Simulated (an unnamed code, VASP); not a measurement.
**One calculation of NbVTe3, two programs**

Contents of INCAR:

```
PREC = Accurate ; ENCUT = 600
EDIFF = 1E-6 ; ISMEAR = 0
SIGMA = 0.1 ; LREAL = F
LASPH = T ; NELM = 150
ALGO = Normal ; ISIF = 3
LWAVE = F ; LCHARG = F
ISPIN = 2 ; MAGMOM = 0 2 0 0 0
LORBIT = 11 ; LMAXMIX = 4
GGA = PE ; IBRION = 2
NSW = 90 ; EDIFFG = -0.04
```

Contents of KPOINTS:

```
Automatic mesh
0
Gamma
  4 4 4
```

Contents of POSCAR:

```
NbVTe3
1.0
    5.0416960800      0.0000000000      0.0000000000
    0.0000000000      5.0416960800      0.0000000000
    0.0000000000      0.0000000000      5.0416960800
Nb V Te
1 1 3
Direct
    0.5000000000      0.5000000000      0.5000000000
    0.0000000000      0.0000000000      0.0000000000
    0.5000000000      0.5000000000      0.0000000000
    0.0000000000      0.5000000000      0.5000000000
    0.5000000000      0.0000000000      0.5000000000
```

Input for the unnamed code:

```yaml
crystal:
  lattice:
    - [5.04169608, 0.0, 0.0]
    - [0.0, 5.04169608, 0.0]
    - [0.0, 0.0, 5.04169608]
  atoms:
    - { symbol: Nb, position: [0.5, 0.5, 0.5] }
    - { symbol: V, position: [0.0, 0.0, 0.0], spin: 2.0 }
    - { symbol: Te, position: [0.5, 0.5, 0.0] }
    - { symbol: Te, position: [0.0, 0.5, 0.5] }
    - { symbol: Te, position: [0.5, 0.0, 0.5] }
basis:
  ecutwfc: 420
kpoints:
  mp_grid: { grid: [4, 4, 4] }
hamiltonian:
  xc: pbe
scf:
  occupations: { method: gaussian, width: 0.1 }
  lower_state_search: "off"
output:
  forces: true
  stress: true
  eigenvalues: true
  populations: true
magnetization:
  spin_polarized: true
relax:
  adjacent_minimum: "off"
  f_tol: 0.04
  max_steps: 70
  cell: { stress_tol: 0.4 }
```

Change from the starting cell: species swapped into the Lu3InN type (Pm-3m, No. 221).

Alike in both runs: task relaxation of cell and atoms; functional PBE; k mesh 4 × 4 × 4; occupations gaussian, width 0.1 eV; collinear spin.

```csv
,VASP,unnamed code
version,VASP 6.6.1,unnamed code
potentials or method,"VASP PAW PBE potentials, release 64 (Nb_sv, V_sv, Te)","scalar-relativistic, plane waves, PAW"
plane-wave cutoff (eV),600,420
valence electrons in the cell,44,74
```

VASP gave:

- gap on the k mesh at the Fermi level, each at its own relaxed structure (eV): none
- net moment per atom (μB): 0.80
- size of the moment on the site where the two differ most (μB): 3.16
- relaxed volume (Å³/atom): 31.53
- relaxed length of the cell vector where the two differ most in proportion (Å): 5.402

Problem. Estimate the unnamed code's values.

Solution. gap on the k mesh at the Fermi level, each at its own relaxed structure (eV): none; net moment per atom (μB): 0.80; size of the moment on the site where the two differ most (μB): 3.62; relaxed volume (Å³/atom): 31.66; relaxed length of the cell vector where the two differ most in proportion (Å): 5.409.

Site moments also hang on the region over which each program counts them. A gap of «none» marks a metal or a gap that the smearing closes. VASP's potentials hold 44 valence electrons a cell and the unnamed code's 74, so a difference there can come from the potentials and not from the codes.

Neither program's run includes spin-orbit coupling. Noted on VASP's run: the volume moved by over 15 %; too few bands were computed for a metal, which touches its energy and stress.

Run times:

- unnamed code: 56 s of wall time on 1 thread of an Intel Xeon Platinum 8488C (Sapphire Rapids), started by `dft run input.yaml --threads 1 --pin off --max-ram 2560MiB --backend cpu --events-out ev --progress --plain --runs-dir out`.

Each time is that of a single run on a shared host, so it is rough. The unnamed code's time covers its whole relaxation, of 5 steps. The unnamed code was a development build. These times show the scale of the cost.
